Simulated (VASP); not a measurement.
# NiGe (Pnma) in VASP: a series of runs

NiGe is run at these levels: PBEsol; tasks: single point, relaxation of shape and atoms at fixed volume.

All numbers are computed with VASP 6.6.1; they aren't measurements. Logs are shortened: lines on timing, memory, paths and dates and some standing lists are left out, and cuts for length are marked.

## (1) The cell of the first run

Symmetry: Pnma, No. 62, orthorhombic system. The conventional cell has a = 5.411 Å, b = 3.554 Å, c = 5.997 Å, α = 90.00°, β = 90.00°, γ = 90.00°. Within 3.1 Å of Ni (site symmetry m) lie 6 Ge at 2.38 to 2.57 Å and 4 Ni at 2.78 to 2.95 Å. Within 3.1 Å of Ge (site symmetry m) lie 6 Ni at 2.38 to 2.57 Å and 2 Ge at 2.96 Å.

## (2) Single point, PBEsol (14.42 Å³/atom)

INCAR reads:

```
SYSTEM = NiGe
PREC     = Accurate       ! precision mode
ENCUT    = 520            ! plane-wave cutoff, eV
EDIFF    = 1E-6           ! SCF threshold, eV
ISMEAR   = 0              ! smearing method
SIGMA    = 0.1            ! smearing width, eV
LREAL    = .FALSE.        ! projectors in reciprocal space
LASPH    = .TRUE.         ! aspherical terms in the spheres
NELM     = 60             ! most SCF steps
ALGO     = Normal         ! electronic algorithm
ISIF     = 2              ! what is computed and relaxed
LWAVE    = .FALSE.        ! write WAVECAR
LCHARG   = .TRUE.         ! write CHGCAR
GGA      = PS             ! functional
LELF     = .TRUE.         ! ELF
LVHAR    = .TRUE.       
NBANDS   = 58             ! bands
```

KPOINTS reads:

```
Automatic mesh
0
G
  8 10 6
  0 0 0
```

POSCAR reads:

```
NiGe
1.0
    5.4112455357      0.0000000000      0.0000000000
    0.0000000000      3.5544314374      0.0000000000
    0.0000000000      0.0000000000      5.9965449510
Ni Ge
4 4
Direct
    0.9974995098      0.7500000000      0.1965350381
    0.0025004902      0.2500000000      0.8034649619
    0.5025004902      0.2500000000      0.6965350381
    0.4974995098      0.7500000000      0.3034649619
    0.8040088463      0.7500000000      0.5871404134
    0.1959911537      0.2500000000      0.4128595866
    0.6959911537      0.2500000000      0.0871404134
    0.3040088463      0.7500000000      0.9128595866
```

Potentials or basis: VASP PAW PBE potentials, release 64 (Ni, Ge_d).

Launch:

```sh
$ cat potpaw_PBE.64/Ni/POTCAR potpaw_PBE.64/Ge_d/POTCAR > POTCAR
$ mpirun -np 1 vasp_std > vasp.out
```

OUTCAR:

```text
SYSTEM = NiGe
   PREC = Accurate
   ENCUT = 520
   EDIFF = 1E-6
   ISMEAR = 0
   LREAL = .FALSE.
   LASPH = .TRUE.
   NELM = 60
   ISIF = 2
   GGA = PS

 ion  position               nearest neighbor table
   1  0.997  0.750  0.197-   8 2.38   6 2.45   6 2.45   7 2.50   7 2.50   5 2.57   4 2.78   4 2.78
                             2 2.95   2 2.95
   2  0.003  0.250  0.803-   7 2.38   5 2.45   5 2.45   8 2.50   8 2.50   6 2.57   3 2.78   3 2.78
                             1 2.95   1 2.95
   3  0.503  0.250  0.697-   6 2.38   8 2.45   8 2.45   5 2.50   5 2.50   7 2.57   2 2.78   2 2.78
                             4 2.95   4 2.95
   4  0.497  0.750  0.303-   5 2.38   7 2.45   7 2.45   6 2.50   6 2.50   8 2.57   1 2.78   1 2.78
                             3 2.95   3 2.95
   5  0.804  0.750  0.587-   4 2.38   2 2.45   2 2.45   3 2.50   3 2.50   1 2.57
   6  0.196  0.250  0.413-   3 2.38   1 2.45   1 2.45   4 2.50   4 2.50   2 2.57
   7  0.696  0.250  0.087-   2 2.38   4 2.45   4 2.45   1 2.50   1 2.50   3 2.57
   8  0.304  0.750  0.913-   1 2.38   3 2.45   3 2.45   2 2.50   2 2.50   4 2.57

  LATTYP: Found a simple orthorhombic cell.
 ALAT       =     3.5544314374
 B/A-ratio  =     1.5223941243
 C/A-ratio  =     1.6870616459

  Lattice vectors:

 A1 = (   0.0000000000,  -3.5544314374,   0.0000000000)
 A2 = (   5.4112455357,   0.0000000000,   0.0000000000)
 A3 = (   0.0000000000,   0.0000000000,   5.9965449510)

Analysis of symmetry for initial positions (statically):
=====================================================================
 Subroutine PRICEL returns:
 Original cell was already a primitive cell.

 Routine SETGRP: Setting up the symmetry group for a
 simple orthorhombic supercell.

 Subroutine GETGRP returns: Found  8 space group operations
 (whereof  2 operations were pure point group operations)
 out of a pool of  8 trial point group operations.

The static configuration has the point symmetry S_2 .
 The point group associated with its full space group is D_2h.

Analysis of symmetry for dynamics (positions and initial velocities):
=====================================================================
 Subroutine PRICEL returns:
 Original cell was already a primitive cell.

 Routine SETGRP: Setting up the symmetry group for a
 simple orthorhombic supercell.

 Subroutine GETGRP returns: Found  8 space group operations
 (whereof  2 operations were pure point group operations)
 out of a pool of  8 trial point group operations.

The dynamic configuration has the point symmetry S_2 .
 The point group associated with its full space group is D_2h.

 Subroutine INISYM returns: Found  8 space group operations
 (whereof  2 operations are pure point group operations),
 and found     1 'primitive' translations

----------------------------------------------------------------------------------------

                                     Primitive cell

  volume of cell :     115.3370

  direct lattice vectors                    reciprocal lattice vectors
     5.411245536  0.000000000  0.000000000     0.184800337  0.000000000  0.000000000
     0.000000000  3.554431437  0.000000000     0.000000000  0.281338948  0.000000000
     0.000000000  0.000000000  5.996544951     0.000000000  0.000000000  0.166762696

  length of vectors
     5.411245536  3.554431437  5.996544951     0.184800337  0.281338948  0.166762696

  position of ions in fractional coordinates (direct lattice)
     0.997499510  0.750000000  0.196535038
     0.002500490  0.250000000  0.803464962
     0.502500490  0.250000000  0.696535038
     0.497499510  0.750000000  0.303464962
     0.804008846  0.750000000  0.587140413
     0.195991154  0.250000000  0.412859587
     0.695991154  0.250000000  0.087140413
     0.304008846  0.750000000  0.912859587

  ion indices of the primitive-cell ions
   primitive index   ion index
                 1           1
                 2           2
                 3           3
                 4           4
                 5           5
                 6           6
                 7           7
                 8           8

----------------------------------------------------------------------------------------

 KPOINTS: Automatic mesh

Automatic generation of k-mesh.
 Grid dimensions read from file:
 generate k-points for:    8   10    6

 Generating k-lattice:

  Cartesian coordinates                     Fractional coordinates (reciprocal lattice)
     0.023100042  0.000000000  0.000000000     0.125000000  0.000000000  0.000000000
     0.000000000  0.028133895  0.000000000     0.000000000  0.100000000  0.000000000
     0.000000000  0.000000000  0.027793783     0.000000000  0.000000000  0.166666667

  Length of vectors
     0.023100042  0.028133895  0.027793783

  Shift w.r.t. Gamma in fractional coordinates (k-lattice)
     0.000000000  0.000000000  0.000000000

 Subroutine IBZKPT returns following result:
 ===========================================

 Found    120 irreducible k-points:

 Following reciprocal coordinates:
            Coordinates               Weight
  0.000000  0.000000  0.000000      1.000000
  0.125000  0.000000  0.000000      2.000000
  0.250000  0.000000  0.000000      2.000000
  0.375000  0.000000  0.000000      2.000000
  0.500000  0.000000  0.000000      1.000000
  0.000000  0.100000  0.000000      2.000000
[... 16 lines left out ...]
  0.250000  0.400000  0.000000      4.000000
  0.375000  0.400000  0.000000      4.000000
 [... further k-points ...]
   k-points           NKPTS =    120   k-points in BZ     NKDIM =    120   number of bands    NBANDS=     58
   number of dos      NEDOS =    301   number of ions     NIONS =      8
   total plane-waves  NPLWV =  53760
   dimension x,y,z NGX =    40 NGY =   28 NGZ =   48
   dimension x,y,z NGXF=    80 NGYF=   56 NGZF=   96
   ions per type =               4   4
   NGX,Y,Z   is equivalent  to a cutoff of  12.29, 13.10, 13.31 a.u.
   NGXF,Y,Z  is equivalent  to a cutoff of  24.58, 26.19, 26.61 a.u.
 SYSTEM =  NiGe
   PREC   = accura    normal or accurate (medium, high low for compatibility)
   ISTART =      0    job   : 0-new  1-cont  2-samecut
   ICHARG =      2    charge: 1-file 2-atom 10-const
   ISPIN  =      1    spin polarized calculation?
   LNONCOLLINEAR =      F non collinear calculations
   LSORBIT =      F    spin-orbit coupling
   LASPH  =      T    aspherical Exc in radial PAW
   ENCUT  =  520.0 eV  38.22 Ry    6.18 a.u.  10.06  6.61 11.15*2*pi/ulx,y,z
   NELM   =     60;   NELMIN=  2; NELMDL= -5     # of ELM steps
   EDIFF  = 0.1E-05   stopping-criterion for ELM
   LREAL  =      F    real-space projection
[... 7 lines left out ...]
   TEBEG  =    0.0;   TEEND  =   0.0 temperature during run
   PSTRESS=    0.0 pullay stress
   NELECT =      96.0000    total number of electrons
   NUPDOWN=      -1.0000    fix difference up-down
   EMIN   =  10.00;   EMAX   =-10.00  energy-range for DOS
   EFERMI =   0.00;   METHOD = LEGACY
   ISMEAR =     0;   SIGMA  =   0.10  broadening in eV -4-tet -1-fermi 0-gaus
   EFERMI_NEDOS =   21; number of points for ismear=-14 and -15
   IALGO  =     38    algorithm
   IMIX   =      4    mixing-type and parameters
     AMIX     =   0.40;   BMIX     =  1.00
     AMIX_MAG =   1.60;   BMIX_MAG =  1.00
  volume/ion in A,a.u.               =      14.42        97.29
  Fermi-wavevector in a.u.,A,eV,Ry     =   1.539959  2.910100 32.265848  2.371473
  Thomas-Fermi vector in A             =   2.646113
   LORBIT       =      0    0 simple, 1 ext, 2 COOP (PROOUT), +10 PAW based schemes
   GGA     = PS    functional components
   LHFCALC =     F    Hartree Fock is set to
   AEXX    =    0.0000 exact exchange contribution
   IVDW    =     0    specifies the selected vdW correction
   LEPSILON=     F    determine dielectric tensor
   LRPA    =     F    only Hartree local field effects (RPA)
 non-spin polarized calculation
 Gauss-broadening in eV      SIGMA  =   0.10
  energy-cutoff  :      520.00
  volume of cell :      115.34
 maximum number of plane-waves:      3134
   NGX = 21   NGY = 13   NGZ = 23

 number of electron      96.0000000 magnetization

 Free energy of the ion-electron system (eV)
  ---------------------------------------------------
  ext. energy  EPLUGINS =         0.00000000
  ---------------------------------------------------
  free energy    TOTEN  =       -46.89063639 eV

  energy without entropy =      -46.87491433  energy(sigma->0) =      -46.88277536

 E-fermi :   7.7893     XC(G=0): -12.2881

 val. band max:        7.7844414289   @ k =   0.1250   0.4000   0.0000
 cond. band min:       7.7922627128   @ k =   0.3750   0.2000   0.5000
 fundamental gap:      0.0078212839
 Fermi energy:         7.7892943128

 k-point     1 :       0.0000    0.0000    0.0000
  band No.  band energies     occupation
      1     -16.7187      2.00000
      2     -16.7083      2.00000
      3     -16.7060      2.00000
      4     -16.7005      2.00000
      5     -16.6906      2.00000
      6     -16.6746      2.00000
[... 50 lines left out ...]
     57      14.1093      0.00000
     58      14.2291      0.00000

 k-point     2 :       0.1250    0.0000    0.0000
  band No.  band energies     occupation
      1     -16.7182      2.00000
      2     -16.7087      2.00000
      3     -16.7055      2.00000
      4     -16.7003      2.00000
      5     -16.6904      2.00000
      6     -16.6758      2.00000
[... 50 lines left out ...]
     57      13.7641      0.00000
     58      13.8393      0.00000

 k-point     3 :       0.2500    0.0000    0.0000
  band No.  band energies     occupation
      1     -16.7168      2.00000
      2     -16.7096      2.00000
      3     -16.7043      2.00000
      4     -16.6998      2.00000
      5     -16.6898      2.00000
      6     -16.6791      2.00000
[... 1216 lines left out ...]
      3     -16.7013      2.00000
      4     -16.6991      2.00000
      5     -16.6865      2.00000
      6     -16.6751      2.00000
[... 50 lines left out ...]
     57      12.7325      0.00000
     58      14.5055      0.00000

 k-point    24 :       0.3750    0.4000    0.0000
  band No.  band energies     occupation
      1     -16.7114      2.00000
      2     -16.7096      2.00000
      3     -16.7002      2.00000
      4     -16.6992      2.00000
      5     -16.6844      2.00000
      6     -16.6775      2.00000
[... 50 lines left out ...]
     57      14.1405      0.00000
     58      14.7460      0.00000

 [... further k-points ...]

------------------------ aborting loop because EDIFF is reached ----------------------------------------

  FORCE on cell =-STRESS in cart. coord.  units (eV):
  Direction    XX          YY          ZZ          XY          YZ          ZX
  --------------------------------------------------------------------------------------
  -------------------------------------------------------------------------------------
  Total       -8.0706623     -8.1607408     -8.1070343      0.0000000      0.0000000      0.0000000
  in kB     -112.1117891   -113.3630943   -112.6170418      0.0000000      0.0000000      0.0000000
  external PRESSURE =    -112.6973084 kB  Pullay stress =       0.0000000 kB

 VOLUME and BASIS-vectors are now :
 -----------------------------------------------------------------------------
  energy-cutoff  :      520.00
  volume of cell :      115.34
      direct lattice vectors                 reciprocal lattice vectors
     5.411245536  0.000000000  0.000000000     0.184800337  0.000000000  0.000000000
     0.000000000  3.554431437  0.000000000     0.000000000  0.281338948  0.000000000
     0.000000000  0.000000000  5.996544951     0.000000000  0.000000000  0.166762696

 POSITION                                       TOTAL-FORCE (eV/Angst)
 -----------------------------------------------------------------------------------
      5.39771      2.66582      1.17853        -0.002599      0.000000      0.002629
      0.01353      0.88861      4.81801         0.002599      0.000000     -0.002629
      2.71915      0.88861      4.17680         0.002599     -0.000000      0.002629
      2.69209      2.66582      1.81974        -0.002599      0.000000     -0.002629
      4.35069      2.66582      3.52081         0.003033      0.000000      0.003226
      1.06056      0.88861      2.47573        -0.003033      0.000000     -0.003226
      3.76618      0.88861      0.52254        -0.003033      0.000000      0.003226
      1.64507      2.66582      5.47400         0.003033     -0.000000     -0.003226
 -----------------------------------------------------------------------------------
    total drift:                                0.000000      0.000000      0.000000

  FREE ENERGIE OF THE ION-ELECTRON SYSTEM (eV)
  ---------------------------------------------------
  free  energy   TOTEN  =       -46.8906363926 eV

  energy  without entropy=      -46.8749143264  energy(sigma->0) =      -46.88277536
```

Run time: 23 min. Hardware: 1 thread of Intel Xeon 8259CL, shared host; peak memory 0.65 GiB.

What came out:

| Item | Value |
| --- | --- |
| Free energy | -46.8906 eV |
| Pressure | -11.3 GPa |
| Largest force | 0.004 eV/Å |
| Band gap on the k mesh | zero (bands 48 and 49 overlap by 1.56 eV) |

Forces on the atoms (eV/Å):
```
Ni  -0.003  0.000  0.003
Ni   0.003  0.000 -0.003
Ni   0.003  0.000  0.003
Ni  -0.003  0.000 -0.003
Ge   0.003  0.000  0.003
Ge  -0.003  0.000 -0.003
Ge  -0.003  0.000  0.003
Ge   0.003  0.000 -0.003
```

Caveat: the cell stands under tension; the PAW data sets were made with another functional, which shifts forces and pressure a little. Spin polarisation is off, so any magnetic state and its effect on volume and gap are missing.

## (3) Relaxation of shape and atoms at fixed volume, PBEsol (11.53 Å³/atom)

This run uses another cell than the first one, of 11.53 Å³/atom.

INCAR reads:

```
PREC = Accurate
ENCUT = 600
EDIFF = 1E-6
ISMEAR = 0
SIGMA = 0.1
LREAL = F
LASPH = T
NELM = 80
ALGO = Fast
ISIF = 4
LWAVE = F
LCHARG = F
GGA = PS
IBRION = 2
NSW = 50
EDIFFG = -0.01
KPAR = 4
```

KPOINTS reads:

```
Automatic mesh
0
Gamma
  8 10 6
```

POSCAR reads:

```
NiGe
1.0
    5.0971804318      0.0000000000      0.0000000000
    0.0000000000      3.3313483818      0.0000000000
    0.0000000000      0.0000000000      5.4338594771
Ni Ge
4 4
Direct
    0.9886065201      0.7500000000      0.1837079627
    0.0113934799      0.2500000000      0.8162920373
    0.5113934799      0.2500000000      0.6837079627
    0.4886065201      0.7500000000      0.3162920373
    0.8176461438      0.7500000000      0.5917496133
    0.1823538562      0.2500000000      0.4082503867
    0.6823538562      0.2500000000      0.0917496133
    0.3176461438      0.7500000000      0.9082503867
```

Potentials or basis: VASP PAW PBE potentials, release 64 (Ni, Ge_d).

Launch:

```sh
$ cat potpaw_PBE.64/Ni/POTCAR potpaw_PBE.64/Ge_d/POTCAR > POTCAR
$ mpirun -np 4 vasp_std > vasp.out
```

Run time: 59 min. Hardware: 4 MPI ranks of Oxide Virtual Turin-like, shared host; peak memory 0.65 GiB.

It converged, with:

```yaml
Free_energy: -46.3462 eV
Energy_gained_by_relaxing: 0.6 meV/atom
Ionic_steps: 16
Pressure_after_relaxing: 26.8 GPa
Largest_force_after_relaxing: 0.006 eV/Å
Band_gap_on_the_k_mesh: zero (bands 48 and 49 overlap by 1.76 eV)
```

Forces on the atoms (eV/Å):
```
Ni   0.002  0.000 -0.002
Ni  -0.002  0.000  0.002
Ni  -0.002  0.000 -0.002
Ni   0.002  0.000  0.002
Ge  -0.001  0.000 -0.006
Ge   0.001  0.000  0.006
Ge   0.001  0.000 -0.006
Ge  -0.001  0.000  0.006
```

Stress tensor (GPa, compression positive):
```
26.75  0.00  0.00
 0.00 26.85  0.00
 0.00  0.00 26.77
```

The path:
```csv
step,energy change (eV),largest force (eV/Å),pressure (GPa),volume (Å³)
1,0.0000,0.0820,27.27,92.27
2,-0.0021,0.0562,27.16,92.27
3,-0.0032,0.0430,27.03,92.27
4,-0.0023,0.0754,26.80,92.27
5,-0.0034,0.0462,26.86,92.27
6,-0.0040,0.0365,26.90,92.27
7,-0.0040,0.0302,26.94,92.27
8,-0.0043,0.0200,26.85,92.27
9,-0.0044,0.0183,26.69,92.27
10,-0.0044,0.0315,26.78,92.27
11,-0.0044,0.0213,26.84,92.27
12,-0.0046,0.0152,26.82,92.27
13,-0.0046,0.0171,26.74,92.27
14,-0.0046,0.0221,26.80,92.27
15,-0.0046,0.0182,26.93,92.27
16,-0.0047,0.0060,26.79,92.27
```

Final structure:
```cif
data_structure
_symmetry_space_group_name_H-M 'P 1'
_symmetry_Int_Tables_number 1
_cell_length_a 5.0925
_cell_length_b 3.3540
_cell_length_c 5.4022
_cell_angle_alpha 90.000
_cell_angle_beta 90.000
_cell_angle_gamma 90.000
_cell_volume 92.27
loop_
_atom_site_label
_atom_site_type_symbol
_atom_site_fract_x
_atom_site_fract_y
_atom_site_fract_z
_atom_site_occupancy
Ni1 Ni 0.98688 0.75000 0.18199 1
Ni2 Ni 0.01312 0.25000 0.81801 1
Ni3 Ni 0.51312 0.25000 0.68199 1
Ni4 Ni 0.48688 0.75000 0.31801 1
Ge1 Ge 0.81968 0.75000 0.59413 1
Ge2 Ge 0.18032 0.25000 0.40587 1
Ge3 Ge 0.68032 0.25000 0.09413 1
Ge4 Ge 0.31968 0.75000 0.90587 1
```

Levels at points of the mesh, in eV from the Fermi level:
| k point | band 46 | band 47 | band 48 | band 49 | band 50 | band 51 |
| --- | --- | --- | --- | --- | --- | --- |
| (0.00, 0.00, 0.00) | -1.59 | -1.18 | -0.91 | 0.83 | 1.09 | 4.14 |
| (0.50, 0.00, 0.00) | -1.84 | 0.97 | 0.97 | 1.21 | 1.21 | 3.59 |
| (0.00, 0.50, 0.00) | -2.03 | -1.33 | -1.33 | -0.57 | -0.57 | 2.43 |
| (0.50, 0.50, 0.00) | -1.71 | -1.71 | -1.71 | 0.61 | 0.61 | 0.61 |
| (0.00, 0.00, 0.50) | -1.34 | -0.07 | -0.07 | 0.96 | 0.96 | 3.22 |
| (0.50, 0.00, 0.50) | -0.89 | 0.79 | 0.79 | 2.68 | 2.68 | 2.88 |
| (0.00, 0.50, 0.50) | -1.96 | -1.70 | -1.70 | 0.45 | 0.45 | 1.03 |
| (0.50, 0.50, 0.50) | -1.89 | -1.89 | -1.89 | 3.14 | 3.14 | 3.14 |

Caveat: the PAW data sets were made with another functional, which shifts forces and pressure a little. Spin polarisation is off, so any magnetic state and its effect on volume and gap are missing.

The gap in the log of VASP goes by the Fermi energy; the results here count the filled bands.